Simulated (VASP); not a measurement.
# InSe (F-43m) in VASP: single point with r2SCAN

Aim: the single point of InSe with r2SCAN.

All numbers are computed with VASP 6.6.1; they aren't measurements. Logs are shortened: lines on timing, memory, paths and dates and some standing lists are left out, and cuts for length are marked.

## Step 1: The cell of the first run

The structure is cubic, space group F-43m (No. 216). The conventional cell has a = 5.995 Å, b = 5.995 Å, c = 5.995 Å, α = 90.00°, β = 90.00°, γ = 90.00°. Within 3.4 Å of In (site symmetry -43m) lie 4 Se at 2.60 Å. Se (site symmetry -43m) has 4 In at 2.60 Å within 3.4 Å.

## Step 2: Single point, r2SCAN

POSCAR reads:

```
InSe
1.0
    0.0000000000      2.9977130000      2.9977130000
    2.9977130000      0.0000000000      2.9977130000
    2.9977130000      2.9977130000      0.0000000000
In Se
1 1
Direct
    0.0000000000      0.0000000000      0.0000000000
    0.2500000000      0.2500000000      0.2500000000
```

INCAR.step1 reads:

```
SYSTEM = InSe
PREC = Accurate
ENCUT = 550
ISMEAR = 1
SIGMA = 0.0474
LREAL = .False.
LASPH = .True.
NELM = 120
NBANDS = 16
GGA = PE
ALGO = Normal
EDIFF = 1E-5
LWAVE = .True.
LCHARG = .False.
GGA_COMPAT = .False.
```

INCAR.step2 reads:

```
SYSTEM = InSe
PREC = Accurate
ENCUT = 550
EDIFF = 1E-6
ISMEAR = 1
SIGMA = 0.0474
LREAL = .False.
LASPH = .True.
NELM = 120
ALGO = Normal
ISIF = 2
LWAVE = .False.
LCHARG = .False.
METAGGA = R2SCAN
LMIXTAU = .True.
NBANDS = 16
ISTART = 1
GGA_COMPAT = .False.
```

KPOINTS reads:

```
Automatic mesh
0
Gamma
  10 10 10
  0 0 0
```

Potentials or basis: VASP PAW PBE potentials, release 64 (In_d, Se).

Launch:

```
$ cat potpaw_PBE.64/In_d/POTCAR potpaw_PBE.64/Se/POTCAR > POTCAR
$ cp INCAR.step1 INCAR
$ mpirun -np 1 vasp_std > vasp.out
$ cp INCAR.step2 INCAR
$ mpirun -np 1 vasp_std > vasp.out
```

OUTCAR:

```text
SYSTEM = InSe
   PREC = Accurate
   ENCUT = 550
   EDIFF = 1E-6
   ISMEAR = 1
   LREAL = .False.
   LASPH = .True.
   NELM = 120
   ISIF = 2
   METAGGA = R2SCAN
   ISTART = 1

 ion  position               nearest neighbor table
   1  0.000  0.000  0.000-   2 2.60   2 2.60   2 2.60   2 2.60
   2  0.250  0.250  0.250-   1 2.60   1 2.60   1 2.60   1 2.60

  LATTYP: Found a face centered cubic cell.
 ALAT       =     5.9954260000

  Lattice vectors:

 A1 = (   0.0000000000,   2.9977130000,   2.9977130000)
 A2 = (   2.9977130000,   0.0000000000,   2.9977130000)
 A3 = (   2.9977130000,   2.9977130000,   0.0000000000)

Analysis of symmetry for initial positions (statically):
=====================================================================
 Subroutine PRICEL returns:
 Original cell was already a primitive cell.

 Routine SETGRP: Setting up the symmetry group for a
 face centered cubic supercell.

 Subroutine GETGRP returns: Found 24 space group operations
 (whereof 24 operations were pure point group operations)
 out of a pool of 48 trial point group operations.

The static configuration has the point symmetry T_d .

Analysis of symmetry for dynamics (positions and initial velocities):
=====================================================================
 Subroutine PRICEL returns:
 Original cell was already a primitive cell.

 Routine SETGRP: Setting up the symmetry group for a
 face centered cubic supercell.

 Subroutine GETGRP returns: Found 24 space group operations
 (whereof 24 operations were pure point group operations)
 out of a pool of 48 trial point group operations.

The dynamic configuration has the point symmetry T_d .

 Subroutine INISYM returns: Found 24 space group operations
 (whereof 24 operations are pure point group operations),
 and found     1 'primitive' translations

----------------------------------------------------------------------------------------

                                     Primitive cell

  volume of cell :      53.8766

  direct lattice vectors                    reciprocal lattice vectors
     0.000000000  2.997713000  2.997713000    -0.166793819  0.166793819  0.166793819
     2.997713000  0.000000000  2.997713000     0.166793819 -0.166793819  0.166793819
     2.997713000  2.997713000  0.000000000     0.166793819  0.166793819 -0.166793819

  length of vectors
     4.239406381  4.239406381  4.239406381     0.288895369  0.288895369  0.288895369

  position of ions in fractional coordinates (direct lattice)
     0.000000000  0.000000000  0.000000000
     0.250000000  0.250000000  0.250000000

  ion indices of the primitive-cell ions
   primitive index   ion index
                 1           1
                 2           2

----------------------------------------------------------------------------------------

 KPOINTS: Automatic mesh

Automatic generation of k-mesh.
 Grid dimensions read from file:
 generate k-points for:   10   10   10

 Generating k-lattice:

  Cartesian coordinates                     Fractional coordinates (reciprocal lattice)
    -0.016679382  0.016679382  0.016679382     0.100000000  0.000000000  0.000000000
     0.016679382 -0.016679382  0.016679382     0.000000000  0.100000000  0.000000000
     0.016679382  0.016679382 -0.016679382     0.000000000  0.000000000  0.100000000

  Length of vectors
     0.028889537  0.028889537  0.028889537

  Shift w.r.t. Gamma in fractional coordinates (k-lattice)
     0.000000000  0.000000000  0.000000000

 Subroutine IBZKPT returns following result:
 ===========================================

 Found     47 irreducible k-points:

 Following reciprocal coordinates:
            Coordinates               Weight
  0.000000  0.000000  0.000000      1.000000
  0.100000  0.000000  0.000000      8.000000
  0.200000  0.000000  0.000000      8.000000
  0.300000  0.000000  0.000000      8.000000
  0.400000  0.000000  0.000000      8.000000
  0.500000  0.000000  0.000000      4.000000
[... 16 lines left out ...]
  0.300000  0.300000  0.000000      6.000000
  0.400000  0.300000  0.000000     24.000000
 [... further k-points ...]
   k-points           NKPTS =     47   k-points in BZ     NKDIM =     47   number of bands    NBANDS=     16
   number of dos      NEDOS =    301   number of ions     NIONS =      2
   total plane-waves  NPLWV =  32768
   dimension x,y,z NGX =    32 NGY =   32 NGZ =   32
   dimension x,y,z NGXF=    64 NGYF=   64 NGZF=   64
   ions per type =               1   1
   NGX,Y,Z   is equivalent  to a cutoff of  12.55, 12.55, 12.55 a.u.
   NGXF,Y,Z  is equivalent  to a cutoff of  25.10, 25.10, 25.10 a.u.
 SYSTEM =  InSe
   PREC   = accura    normal or accurate (medium, high low for compatibility)
   ISTART =      1    job   : 0-new  1-cont  2-samecut
   ICHARG =      0    charge: 1-file 2-atom 10-const
   ISPIN  =      1    spin polarized calculation?
   LNONCOLLINEAR =      F non collinear calculations
   LSORBIT =      F    spin-orbit coupling
   LASPH  =      T    aspherical Exc in radial PAW
   ENCUT  =  550.0 eV  40.42 Ry    6.36 a.u.   8.11  8.11  8.11*2*pi/ulx,y,z
   NELM   =    120;   NELMIN=  2; NELMDL=  0     # of ELM steps
   EDIFF  = 0.1E-05   stopping-criterion for ELM
   LREAL  =      F    real-space projection
   EDIFFG = 0.1E-04   stopping-criterion for IOM
   NSW    =      0    number of steps for IOM
   IBRION =     -1    ionic relax: 0-MD 1-quasi-New 2-CG
   NFREE  =      0    steps in history (QN), initial steepest desc. (CG)
   ISIF   =      2    stress and relaxation
   ISYM   =      2    0-nonsym 1-usesym 2-fastsym
   POTIM  = 0.5000    time-step for ionic-motion
   TEBEG  =    0.0;   TEEND  =   0.0 temperature during run
   PSTRESS=    0.0 pullay stress
   NELECT =      19.0000    total number of electrons
   NUPDOWN=      -1.0000    fix difference up-down
   EMIN   =  10.00;   EMAX   =-10.00  energy-range for DOS
   EFERMI =   0.00;   METHOD = LEGACY
   ISMEAR =     1;   SIGMA  =   0.05  broadening in eV -4-tet -1-fermi 0-gaus
   EFERMI_NEDOS =   21; number of points for ismear=-14 and -15
   IALGO  =     38    algorithm
   IMIX   =      4    mixing-type and parameters
     AMIX     =   0.40;   BMIX     =  1.00
     AMIX_MAG =   1.60;   BMIX_MAG =  1.00
  volume/ion in A,a.u.               =      26.94       181.79
  Fermi-wavevector in a.u.,A,eV,Ry     =   1.156625  2.185705 18.201627  1.337782
  Thomas-Fermi vector in A             =   2.293244
   LORBIT       =      0    0 simple, 1 ext, 2 COOP (PROOUT), +10 PAW based schemes
   METAGGA = R2SCAN    functional components
   LHFCALC =     F    Hartree Fock is set to
   AEXX    =    0.0000 exact exchange contribution
   IVDW    =     0    specifies the selected vdW correction
   LEPSILON=     F    determine dielectric tensor
   LRPA    =     F    only Hartree local field effects (RPA)
 non-spin polarized calculation
 Methfessel and Paxton  Order N= 1 SIGMA  =   0.05
  energy-cutoff  :      550.00
  volume of cell :       53.88
 maximum number of plane-waves:      1596
   NGX = 17   NGY = 17   NGZ = 17

 number of electron      18.9999997 magnetization

 Free energy of the ion-electron system (eV)
  ---------------------------------------------------
  ext. energy  EPLUGINS =         0.00000000
  ---------------------------------------------------
  free energy    TOTEN  =       -37.00268318 eV

  energy without entropy =      -37.00256596  energy(sigma->0) =      -37.00264411

 E-fermi :   6.4578     XC(G=0):  -9.8217

 val. band max:        6.4442502205   @ k =   0.4000   0.2000   0.0000
 cond. band min:       6.4701814581   @ k =  -0.4000   0.2000   0.0000
 fundamental gap:      0.0259312376
 Fermi energy:         6.4578287922

 k-point     1 :       0.0000    0.0000    0.0000
  band No.  band energies     occupation
      1     -10.1340      2.00000
      2     -10.1340      2.00000
      3     -10.1340      2.00000
      4     -10.0465      2.00000
      5      -9.9531      2.00000
      6      -9.9531      2.00000
[... 8 lines left out ...]
     15      14.5611      0.00000
     16      14.5611      0.00000

 k-point     2 :       0.1000    0.0000    0.0000
  band No.  band energies     occupation
      1     -10.3302      2.00000
      2     -10.1289      2.00000
      3     -10.1289      2.00000
      4      -9.9531      2.00000
      5      -9.9531      2.00000
      6      -9.7747      2.00000
[... 8 lines left out ...]
     15      13.9321      0.00000
     16      13.9321      0.00000

 k-point     3 :       0.2000    0.0000    0.0000
  band No.  band energies     occupation
      1     -10.5008      2.00000
      2     -10.1164      2.00000
      3     -10.1164      2.00000
      4      -9.9526      2.00000
      5      -9.9526      2.00000
      6      -9.3903      2.00000
[... 8 lines left out ...]
     15      13.4667      0.00000
     16      13.7430      0.00000

 k-point     4 :       0.3000    0.0000    0.0000
  band No.  band energies     occupation
      1     -10.6190      2.00000
      2     -10.1028      2.00000
      3     -10.1028      2.00000
      4      -9.9500      2.00000
      5      -9.9500      2.00000
      6      -8.9669      2.00000
[... 8 lines left out ...]
     15      13.7347      0.00000
     16      13.7347      0.00000
[... 324 lines left out ...]
 k-point    22 :      -0.2000    0.2000    0.0000
  band No.  band energies     occupation
      1     -10.6472      2.00000
      2     -10.0960      2.00000
      3     -10.0894      2.00000
      4      -9.9579      2.00000
      5      -9.9484      2.00000
      6      -8.8375      2.00000
[... 8 lines left out ...]
     15      14.6989      0.00000
     16      15.7676      0.00000

 k-point    23 :       0.3000    0.3000    0.0000
  band No.  band energies     occupation
      1     -10.6827      2.00000
      2     -10.0648      2.00000
      3     -10.0648      2.00000
      4      -9.9847      2.00000
      5      -9.9344      2.00000
      6      -8.7388      2.00000
[... 8 lines left out ...]
     15      15.4657      0.00000
     16      17.1787      0.00000

 k-point    24 :       0.4000    0.3000    0.0000
  band No.  band energies     occupation
      1     -10.7280      2.00000
      2     -10.0547      2.00000
      3     -10.0516      2.00000
      4      -9.9878      2.00000
      5      -9.9317      2.00000
      6      -8.4623      2.00000
[... 8 lines left out ...]
     15      15.9134      0.00000
     16      17.1455      0.00000

 [... further k-points ...]

------------------------ aborting loop because EDIFF is reached ----------------------------------------

  FORCE on cell =-STRESS in cart. coord.  units (eV):
  Direction    XX          YY          ZZ          XY          YZ          ZX
  --------------------------------------------------------------------------------------
  -------------------------------------------------------------------------------------
  Total        4.8805795      4.8805795      4.8805795      0.0000000      0.0000000      0.0000000
  in kB      145.1382303    145.1382303    145.1382303      0.0000000      0.0000000      0.0000000
  external PRESSURE =     145.1382303 kB  Pullay stress =       0.0000000 kB

 VOLUME and BASIS-vectors are now :
 -----------------------------------------------------------------------------
  energy-cutoff  :      550.00
  volume of cell :       53.88
      direct lattice vectors                 reciprocal lattice vectors
     0.000000000  2.997713000  2.997713000    -0.166793819  0.166793819  0.166793819
     2.997713000  0.000000000  2.997713000     0.166793819 -0.166793819  0.166793819
     2.997713000  2.997713000  0.000000000     0.166793819  0.166793819 -0.166793819

 POSITION                                       TOTAL-FORCE (eV/Angst)
 -----------------------------------------------------------------------------------
      0.00000      0.00000      0.00000        -0.000000     -0.000000     -0.000000
      1.49886      1.49886      1.49886         0.000000      0.000000      0.000000
 -----------------------------------------------------------------------------------
    total drift:                               -0.000000     -0.000000     -0.000000

  FREE ENERGIE OF THE ION-ELECTRON SYSTEM (eV)
  ---------------------------------------------------
  free  energy   TOTEN  =       -37.0026831794 eV

  energy  without entropy=      -37.0025659640  energy(sigma->0) =      -37.00264411
```

Run time: 76 s. Hardware: 1 thread of Intel Xeon (Emerald Rapids), shared host; peak memory 0.21 GiB.

What came out:

```yaml
Free_energy: -37.0027 eV
Pressure: 14.5 GPa
Band_gap_on_the_k_mesh: zero (an odd number of electrons rules out a gap without spin polarisation)
```

Caveat: the cell stands under pressure; the PAW data sets were made with another functional, which shifts forces and pressure a little; spin-orbit coupling is left out, which moves the levels of the heavy elements; an odd number of electrons without spin polarisation forces a metal; a magnetic or distorted state may lie lower.

The gap in the log of VASP goes by the Fermi energy; the results here count the filled bands.